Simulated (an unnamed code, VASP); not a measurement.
## Two plane-wave programs on InSb

The input INCAR:

```
SYSTEM = InSb
PREC     = Accurate       ! precision mode
ENCUT    = 600            ! plane-wave cutoff, eV
EDIFF    = 1E-7           ! SCF threshold, eV
ISMEAR   = 0              ! smearing method
SIGMA    = 0.1            ! smearing width, eV
LREAL    = .FALSE.        ! projectors in reciprocal space
LASPH    = .TRUE.         ! aspherical terms in the spheres
NELM     = 80             ! most SCF steps
ALGO     = Normal         ! electronic algorithm
ISIF     = 3              ! what is computed and relaxed
LWAVE    = .FALSE.        ! write WAVECAR
LCHARG   = .FALSE.        ! write CHGCAR
GGA      = PE             ! functional
IBRION   = 2              ! ionic algorithm
NSW      = 90             ! ionic steps
EDIFFG   = -0.04          ! ionic threshold
```

File KPOINTS:

```
Automatic mesh
0
G
  4 4 2
  0 0 0
```

POSCAR

```
InSb
1.0
    4.4570755500      0.0000000000      0.0000000000
    0.0000000000      4.4570755500      0.0000000000
    0.0000000000      0.0000000000      9.6611807400
In Sb
3 3
Direct
    0.5000000000      0.0000000000      0.0000000000
    0.0000000000      0.5000000000      0.0000000000
    0.5000000000      0.5000000000      0.0000000000
    0.0000000000      0.0000000000      0.7755737100
    0.0000000000      0.0000000000      0.2244262900
    0.0000000000      0.0000000000      0.5000000000
```

Input for the unnamed code:

```yaml
crystal:
  lattice:
    - [4.45707555, 0.0, 0.0]
    - [0.0, 4.45707555, 0.0]
    - [0.0, 0.0, 9.66118074]
  atoms:
    - { symbol: In, position: [0.5, 0.0, 0.0] }
    - { symbol: In, position: [0.0, 0.5, 0.0] }
    - { symbol: In, position: [0.5, 0.5, 0.0] }
    - { symbol: Sb, position: [0.0, 0.0, 0.77557371] }
    - { symbol: Sb, position: [0.0, 0.0, 0.22442629] }
    - { symbol: Sb, position: [0.0, 0.0, 0.5] }
basis:
  ecutwfc: 420
kpoints:
  mp_grid: { grid: [4, 4, 2] }
hamiltonian:
  xc: pbe
scf:
  occupations: { method: gaussian, width: 0.1 }
  lower_state_search: "off"
output:
  forces: true
  stress: true
  eigenvalues: true
relax:
  adjacent_minimum: "off"
  f_tol: 0.04
  max_steps: 70
  cell: { stress_tol: 0.4 }
```

Alike in both runs: task relaxation of cell and atoms; functional PBE; k mesh 4 × 4 × 2; occupations gaussian, width 0.1 eV; no spin polarisation.

```csv
,VASP,unnamed code
version,VASP 6.6.1,unnamed code
potentials or method,"VASP PAW PBE potentials, release 64 (In_d, Sb), cutoff 600 eV","scalar-relativistic, plane waves, PAW"
valence electrons in the cell,54,84
```

The unnamed code gave:

| Item | Value |
| --- | --- |
| gap on the k mesh at the Fermi level, each at its own relaxed structure (eV) | none |
| relaxed volume (Å³/atom) | 49.10 |
| relaxed cell length with the largest relative difference (Å) | 8.864 |

Task: Estimate VASP's values.

Result: gap on the k mesh at the Fermi level, each at its own relaxed structure (eV): none; relaxed volume (Å³/atom): 48.92; relaxed cell length with the largest relative difference (Å): 8.851.

A gap of «none» marks a metal or a gap that the smearing closes. VASP's potentials hold 54 valence electrons a cell and the unnamed code's 84, so a difference there can come from the potentials and not from the codes.

Neither program's run includes spin-orbit coupling. Noted on VASP's run: the volume moved by over 15 %.

How long it took:

- unnamed code: 70 s of wall time on 1 thread of an Intel Xeon 6975P-C (Granite Rapids), started by `dft run input.yaml --threads 1 --pin off --max-ram 2560MiB --backend cpu --events-out ev --progress --plain --runs-dir out`.

Each run was timed once on a host shared with other jobs, which can slow it. The unnamed code's time covers its whole relaxation, of 13 steps. The unnamed code was a development build.
